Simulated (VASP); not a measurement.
# Si3B5 (I4/mmm) in VASP: notebook

The runs below take Si3B5 through single point, relaxation of cell and atoms, with PBE.

All numbers are computed with VASP 6.6.1; they aren't measurements. Logs are shortened: lines on timing, memory, paths and dates and some standing lists are left out, and cuts for length are marked.

### 1 The cell of the first run

Symmetry: I4/mmm, No. 139, tetragonal system. Conventional cell: a = 4.652 Å, b = 4.652 Å, c = 9.608 Å, α = 90.00°, β = 90.00°, γ = 90.00°. Si (site symmetry 4/mmm) has 2 Si at 2.44 Å and 12 B at 2.45 to 3.29 Å within 3.3 Å. Within 3.1 Å of Si (site symmetry 4mm) lie 5 B at 2.37 to 2.84 Å and 1 Si at 2.44 Å. B (site symmetry m2m) has 2 B at 1.52 to 1.57 Å within 2.0 Å. B (site symmetry 4/mmm) has 4 B at 1.57 Å within 2.1 Å.

The cell was generated, and may not be a known phase.

### 2 Single point, PBE

INCAR

```
SYSTEM = Si3B5
PREC     = Accurate       ! precision mode
ENCUT    = 500            ! plane-wave cutoff, eV
EDIFF    = 1E-6           ! SCF threshold, eV
ISMEAR   = 0              ! smearing method
SIGMA    = 0.2            ! smearing width, eV
LREAL    = .False.        ! projectors in reciprocal space
LASPH    = .True.         ! aspherical terms in the spheres
NELM     = 120            ! most SCF steps
ALGO     = Normal         ! electronic algorithm
ISIF     = 2              ! what is computed and relaxed
LWAVE    = .False.        ! write WAVECAR
LCHARG   = .False.        ! write CHGCAR
GGA      = PE             ! functional
NBANDS   = 24             ! bands
GGA_COMPAT= .False.
```

KPOINTS

```
Automatic mesh
0
Gamma
  5 5 5
  0 0 0
```

POSCAR

```
Si3B5
1.0
   -2.3261053954      2.3261053954      4.8039575481
    2.3261053954     -2.3261053954      4.8039575481
    2.3261053954      2.3261053954     -4.8039575481
Si B
3 5
Direct
    0.0000000000      0.0000000000      0.0000000000
    0.2537127483      0.2537127483      0.0000000000
    0.7462872517      0.7462872517      0.0000000000
    0.5000000000      0.8364360987      0.3364360987
    0.5000000000      0.1635639013      0.6635639013
    0.1635639013      0.5000000000      0.6635639013
    0.8364360987      0.5000000000      0.3364360987
    0.5000000000      0.5000000000      0.0000000000
```

Potentials or basis: VASP PAW PBE potentials, release 64 (Si, B).

Launch:

```
$ cat potpaw_PBE.64/Si/POTCAR potpaw_PBE.64/B/POTCAR > POTCAR
$ mpirun -np 1 vasp_std > vasp.out
```

OUTCAR:

```text
SYSTEM = Si3B5
   PREC = Accurate
   ENCUT = 500
   EDIFF = 1E-6
   ISMEAR = 0
   LREAL = .False.
   LASPH = .True.
   NELM = 120
   ISIF = 2
   GGA = PE

 ion  position               nearest neighbor table
   1  0.000  0.000  0.000-   2 2.44   3 2.44   5 2.45   6 2.45   4 2.45   7 2.45   6 2.45   7 2.45
                             5 2.45   4 2.45
   2  0.254  0.254  0.000-   8 2.37   1 2.44
   3  0.746  0.746  0.000-   8 2.37   1 2.44
   4  0.500  0.836  0.336-   5 1.52   8 1.57   1 2.45   1 2.45
   5  0.500  0.164  0.664-   4 1.52   8 1.57   1 2.45   1 2.45
   6  0.164  0.500  0.664-   7 1.52   8 1.57   1 2.45   1 2.45
   7  0.836  0.500  0.336-   6 1.52   8 1.57   1 2.45   1 2.45
   8  0.500  0.500  0.000-   4 1.57   5 1.57   6 1.57   7 1.57   2 2.37   3 2.37

  LATTYP: Found a body centered tetragonal cell.
 ALAT       =     4.6522107908
 C/A-ratio  =     2.0652364066

  Lattice vectors:

 A1 = (  -2.3261053954,   2.3261053954,   4.8039575481)
 A2 = (   2.3261053954,  -2.3261053954,   4.8039575481)
 A3 = (   2.3261053954,   2.3261053954,  -4.8039575481)

Analysis of symmetry for initial positions (statically):
=====================================================================
 Subroutine PRICEL returns:
 Original cell was already a primitive cell.

 Routine SETGRP: Setting up the symmetry group for a
 body centered tetragonal supercell.

 Subroutine GETGRP returns: Found 16 space group operations
 (whereof 16 operations were pure point group operations)
 out of a pool of 16 trial point group operations.

The static configuration has the point symmetry D_4h.

Analysis of symmetry for dynamics (positions and initial velocities):
=====================================================================
 Subroutine PRICEL returns:
 Original cell was already a primitive cell.

 Routine SETGRP: Setting up the symmetry group for a
 body centered tetragonal supercell.

 Subroutine GETGRP returns: Found 16 space group operations
 (whereof 16 operations were pure point group operations)
 out of a pool of 16 trial point group operations.

The dynamic configuration has the point symmetry D_4h.

 Subroutine INISYM returns: Found 16 space group operations
 (whereof 16 operations are pure point group operations),
 and found     1 'primitive' translations

----------------------------------------------------------------------------------------
[... 102 lines left out ...]
   IBRION =     -1    ionic relax: 0-MD 1-quasi-New 2-CG
   NFREE  =      0    steps in history (QN), initial steepest desc. (CG)
   ISIF   =      2    stress and relaxation
   ISYM   =      2    0-nonsym 1-usesym 2-fastsym
   POTIM  = 0.5000    time-step for ionic-motion
   TEBEG  =    0.0;   TEEND  =   0.0 temperature during run
   PSTRESS=    0.0 pullay stress
   NELECT =      27.0000    total number of electrons
   NUPDOWN=      -1.0000    fix difference up-down
   EMIN   =  10.00;   EMAX   =-10.00  energy-range for DOS
   EFERMI =   0.00;   METHOD = LEGACY
   ISMEAR =     0;   SIGMA  =   0.20  broadening in eV -4-tet -1-fermi 0-gaus
   EFERMI_NEDOS =   21; number of points for ismear=-14 and -15
   IALGO  =     38    algorithm
   IMIX   =      4    mixing-type and parameters
     AMIX     =   0.40;   BMIX     =  1.00
     AMIX_MAG =   1.60;   BMIX_MAG =  1.00
  volume/ion in A,a.u.               =      13.00        87.71
  Fermi-wavevector in a.u.,A,eV,Ry     =   1.044456  1.973735 14.842434  1.090888
  Thomas-Fermi vector in A             =   2.179209
   LORBIT       =      0    0 simple, 1 ext, 2 COOP (PROOUT), +10 PAW based schemes
   GGA     = PE    functional components
   LHFCALC =     F    Hartree Fock is set to
   AEXX    =    0.0000 exact exchange contribution
   IVDW    =     0    specifies the selected vdW correction
   LEPSILON=     F    determine dielectric tensor
   LRPA    =     F    only Hartree local field effects (RPA)
 non-spin polarized calculation
 Gauss-broadening in eV      SIGMA  =   0.20
  energy-cutoff  :      500.00
  volume of cell :      103.97
 maximum number of plane-waves:      2656
   NGX = 21   NGY = 21   NGZ = 21

 number of electron      27.0000000 magnetization

 Free energy of the ion-electron system (eV)
  ---------------------------------------------------
  ext. energy  EPLUGINS =         0.00000000
  ---------------------------------------------------
  free energy    TOTEN  =       -41.42581527 eV

  energy without entropy =      -41.37616277  energy(sigma->0) =      -41.40098902

 E-fermi :   5.7098     XC(G=0): -10.1724

 val. band max:        5.6522030116   @ k =   0.4000   0.0000  -0.0000
 cond. band min:       5.8892562862   @ k =   0.4000   0.2000  -0.0000
 fundamental gap:      0.2370532746
 Fermi energy:         5.7097846566

 k-point     1 :       0.0000    0.0000    0.0000
  band No.  band energies     occupation
      1      -8.4939      2.00000
      2      -3.7557      2.00000
      3      -3.0102      2.00000
      4      -3.0102      2.00000
      5      -2.4340      2.00000
      6      -1.4791      2.00000
[... 475 lines left out ...]
     23       9.3466      0.00000
     24      11.8177      0.00000

------------------------ aborting loop because EDIFF is reached ----------------------------------------

  FORCE on cell =-STRESS in cart. coord.  units (eV):
  Direction    XX          YY          ZZ          XY          YZ          ZX
  --------------------------------------------------------------------------------------
  -------------------------------------------------------------------------------------
  Total       -0.1518558     -0.1518558      0.0324641      0.0000000      0.0000000      0.0000000
  in kB       -2.3400444     -2.3400444      0.5002596      0.0000000      0.0000000      0.0000000
  external PRESSURE =      -1.3932764 kB  Pullay stress =       0.0000000 kB

 VOLUME and BASIS-vectors are now :
 -----------------------------------------------------------------------------
  energy-cutoff  :      500.00
  volume of cell :      103.97
      direct lattice vectors                 reciprocal lattice vectors
    -2.326105395  2.326105395  4.803957548     0.000000000  0.214951567  0.104080853
     2.326105395 -2.326105395  4.803957548     0.214951567  0.000000000  0.104080853
     2.326105395  2.326105395 -4.803957548     0.214951567  0.214951567  0.000000000

 POSITION                                       TOTAL-FORCE (eV/Angst)
 -----------------------------------------------------------------------------------
      0.00000      0.00000      0.00000         0.000000     -0.000000      0.000000
      0.00000      0.00000      2.43765         0.000000     -0.000000      0.019936
      0.00000      0.00000      7.17026         0.000000     -0.000000     -0.019936
      1.56517      0.00000      4.80396         0.058480     -0.000000      0.000000
      0.76093      2.32611     -0.00000        -0.058480     -0.000000      0.000000
      2.32611      0.76093     -0.00000         0.000000     -0.058480      0.000000
      0.00000      1.56517      4.80396         0.000000      0.058480      0.000000
      0.00000      0.00000      4.80396         0.000000     -0.000000      0.000000
 -----------------------------------------------------------------------------------
    total drift:                               -0.000000      0.000000      0.000000

  FREE ENERGIE OF THE ION-ELECTRON SYSTEM (eV)
  ---------------------------------------------------
  free  energy   TOTEN  =       -41.4258152669 eV

  energy  without entropy=      -41.3761627685  energy(sigma->0) =      -41.40098902
```

It took 46 s on 1 thread of Intel Xeon (Emerald Rapids), shared host; peak memory 0.25 GiB.

What came out:

| Item | Value |
| --- | --- |
| Free energy | -41.4258 eV |
| Pressure | -0.1 GPa |
| Largest force | 0.058 eV/Å |
| Band gap on the k mesh | zero (an odd number of electrons rules out a gap without spin polarisation) |

Forces in eV/Å, atoms in the order of the input:
```
Si   0.000  0.000  0.000
Si   0.000  0.000  0.020
Si   0.000  0.000 -0.020
B    0.058  0.000  0.000
B   -0.058  0.000  0.000
B    0.000 -0.058  0.000
B    0.000  0.058  0.000
B    0.000  0.000  0.000
```

Levels at points of the mesh, in eV from the Fermi level:
| k point | band 10 | band 11 | band 12 | band 13 | band 14 | band 15 | band 16 | band 17 | band 18 | band 19 |
| --- | --- | --- | --- | --- | --- | --- | --- | --- | --- | --- |
| (0.00, 0.00, 0.00) | -2.80 | -2.80 | -2.19 | -2.19 | -1.30 | -0.88 | 2.79 | 3.76 | 4.02 | 4.02 |

Caveat: an odd number of electrons without spin polarisation forces a metal; a magnetic or distorted state may lie lower.

[end of part 1 of 2]

The gap in the log of VASP goes by the Fermi energy; the results here count the filled bands.